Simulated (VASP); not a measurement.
# TaTeS in VASP: notebook, part 2 of 2

VASP 6.6.1. Earlier steps stand in the parts before.

## (3) Single point, PBE+D3(BJ) (biaxial strain +0.020, then relaxed in part)

The input, INCAR:

```
SYSTEM = TaTeS
  PREC = Accurate
  ENCUT = 400
  EDIFF = 1E-6
  ISMEAR = 0
  SIGMA = 0.1
  LREAL = .FALSE.
  LASPH = .TRUE.
  NELM = 120
  ALGO = Normal
  ISIF = 2
  LWAVE = .FALSE.
  LCHARG = .FALSE.
  LDIPOL = .TRUE.
  IDIPOL = 3
  DIPOL = 0.5 0.5 0.500
  GGA = PE
  IVDW = 12
  NBANDS = 18
  GGA_COMPAT = .FALSE.
  NELMDL = -8
```

The input, KPOINTS:

```
Automatic mesh
0
G
  15 15 1
  0 0 0
```

The input, POSCAR:

```
TaTeS
1.0
    3.5556226352      0.0000000000      0.0000000000
   -1.7778113176      3.0792595284      0.0000000000
    0.0000000000      0.0000000000     32.0000000000
Ta S Te
1 1 1
Direct
    0.0000000000      0.0000000000      0.5055678107
    0.3333333333      0.6666666667      0.5492122077
    0.3333333333      0.6666666667      0.4452199814
```

Potentials or basis: VASP PAW PBE potentials, release 64 (Ta_pv, S, Te).

Run with:

```bash
$ cat potpaw_PBE.64/Ta_pv/POTCAR potpaw_PBE.64/S/POTCAR potpaw_PBE.64/Te/POTCAR > POTCAR
$ mpirun -np 1 vasp_std > vasp.out
```

OUTCAR:

```text
SYSTEM = TaTeS
   PREC = Accurate
   ENCUT = 400
   EDIFF = 1E-6
   ISMEAR = 0
   LREAL = .FALSE.
   LASPH = .TRUE.
   NELM = 120
   ISIF = 2
   GGA = PE
   IVDW = 12
   NELMDL = -8
 IVDW          = 12

 ion  position               nearest neighbor table
   1  0.000  0.000  0.506-   2 2.48   2 2.48   2 2.48   3 2.82   3 2.82   3 2.82
   2  0.333  0.667  0.549-   1 2.48   1 2.48   1 2.48
   3  0.333  0.667  0.445-   1 2.82   1 2.82   1 2.82

  LATTYP: Found a hexagonal cell.
 ALAT       =     3.5556226352
 C/A-ratio  =     8.9998302079

[... 706 lines left out ...]
  FORCE on cell =-STRESS in cart. coord.  units (eV):
  Direction    XX          YY          ZZ          XY          YZ          ZX
  --------------------------------------------------------------------------------------
  -------------------------------------------------------------------------------------
  Total      -1.61737    -1.61737     0.02785     0.00000     0.00000     0.00000
  in kB      -7.39618    -7.39618     0.12735     0.00000     0.00000     0.00000
  external pressure =       -4.89 kB  Pullay stress =        0.00 kB

 VOLUME and BASIS-vectors are now :
 -----------------------------------------------------------------------------
  energy-cutoff  :      400.00
  volume of cell :      350.36
      direct lattice vectors                 reciprocal lattice vectors
     3.555622635  0.000000000  0.000000000     0.281244694  0.162376700  0.000000000
    -1.777811318  3.079259528  0.000000000     0.000000000  0.324753400  0.000000000
     0.000000000  0.000000000 32.000000000     0.000000000  0.000000000  0.031250000

 POSITION                                       TOTAL-FORCE (eV/Angst)
 -----------------------------------------------------------------------------------
      0.00000      0.00000     16.17817         0.000000     -0.000000      0.016919
     -0.00000      2.05284     17.57479         0.000000     -0.000000      0.005726
     -0.00000      2.05284     14.24704        -0.000000      0.000000     -0.022645
 -----------------------------------------------------------------------------------
    total drift:                                0.000000     -0.000000     -0.000290

  FREE ENERGIE OF THE ION-ELECTRON SYSTEM (eV)
  ---------------------------------------------------
  free  energy   TOTEN  =       -22.0079656049 eV

  energy  without entropy=      -21.9894158076  energy(sigma->0) =      -21.99869071

 vacuum level on the upper side and lower side of the slab         2.436         1.887
```

Wall time 3.5 min (1 thread of Intel Xeon 8259CL, shared host); peak memory 0.4 GiB.

Results:

| Item | Value |
| --- | --- |
| Free energy | -22.0080 eV |
| Largest force | 0.023 eV/Å |
| Band gap on the k mesh | zero (an odd number of electrons rules out a gap without spin polarisation) |
| Dispersion energy per atom | -0.315 eV |

Forces in eV/Å, atoms in the order of the input:
```
Ta   0.000  0.000  0.017
S    0.000  0.000  0.006
Te   0.000  0.000 -0.023
```

Caveat: the cell differs from its parent crystal (biaxial strain +0.020, then relaxed in part); spin-orbit coupling is left out, which moves the levels of the heavy elements; an odd number of electrons without spin polarisation forces a metal; a magnetic or distorted state may lie lower.

## (4) Single point, PBE+D3(BJ) (biaxial strain +0.040, then relaxed in part)

The input, INCAR:

```
SYSTEM = TaTeS
PREC = Accurate
ENCUT = 400
EDIFF = 1E-6
ISMEAR = 0
SIGMA = 0.1
LREAL = .FALSE.
LASPH = .TRUE.
NELM = 120
ALGO = Normal
ISIF = 2
LWAVE = .FALSE.
LCHARG = .FALSE.
LDIPOL = .TRUE.
IDIPOL = 3
DIPOL = 0.5 0.5 0.500
GGA = PE
IVDW = 12
NBANDS = 18
GGA_COMPAT = .FALSE.
NELMDL = -8
```

The input, KPOINTS:

```
regular mesh
0
G
  15 15 1
  0 0 0
```

The input, POSCAR:

```
TaTeS
1.0
    3.6253407261      0.0000000000      0.0000000000
   -1.8126703631      3.1396371662      0.0000000000
    0.0000000000      0.0000000000     32.0000000000
Ta S Te
1 1 1
Direct
    0.0000000000      0.0000000000      0.5056800954
    0.3333333333      0.6666666667      0.5484128315
    0.3333333333      0.6666666667      0.4459070730
```

Run with:

```bash
$ cat potpaw_PBE.64/Ta_pv/POTCAR potpaw_PBE.64/S/POTCAR potpaw_PBE.64/Te/POTCAR > POTCAR
$ mpirun -np 1 vasp_std > vasp.out
```

It took 3.3 min on 1 thread of Intel Xeon 8259CL, shared host; peak memory 0.42 GiB.

It converged, with:

- Free energy: -21.9162 eV
- Largest force: 0.019 eV/Å
- Band gap on the k mesh: zero (an odd number of electrons rules out a gap without spin polarisation)
- Dispersion energy per atom: -0.304 eV

Forces on the atoms (eV/Å):
```
Ta   0.000  0.000  0.013
S    0.000  0.000  0.006
Te   0.000  0.000 -0.019
```

Levels at points of the mesh, in eV from the Fermi level:
```tsv
k point	band 7	band 8	band 9	band 10	band 11	band 12	band 13	band 14	band 15	band 16
(0.00, 0.00, 0.00)	-3.16	-3.16	-1.75	-0.65	-0.65	1.17	2.83	2.83	3.23	3.23
```

Caveat: the cell differs from its parent crystal (biaxial strain +0.040, then relaxed in part); spin-orbit coupling is left out, which moves the levels of the heavy elements; an odd number of electrons without spin polarisation forces a metal; a magnetic or distorted state may lie lower.

## (5) Overview

```tsv
cell	gap on the mesh (eV)	largest force (eV/Å)
a = 3.486, b = 3.486, c = 32.000 Å, angles 90.0, 90.0, 120.0°, 3 atoms, atomic positions A	none	0.07
a = 3.556, b = 3.556, c = 32.000 Å, angles 90.0, 90.0, 120.0°, 3 atoms, atomic positions B	none	0.02
a = 3.625, b = 3.625, c = 32.000 Å, angles 90.0, 90.0, 120.0°, 3 atoms, atomic positions C	none	0.02
```

Alike in all rows: task single point; level PBE+D3(BJ); potentials or basis VASP PAW PBE potentials, release 64 (Ta_pv, S, Te); no spin polarisation; k mesh 15 × 15 × 1; cutoff (eV) 400; smearing gaussian 0.1 eV.

Caveats: spin-orbit coupling is left out, which moves the levels of the heavy elements; an odd number of electrons without spin polarisation forces a metal; a magnetic or distorted state may lie lower.

Absolute energies hang on the potentials; compare differences alone.
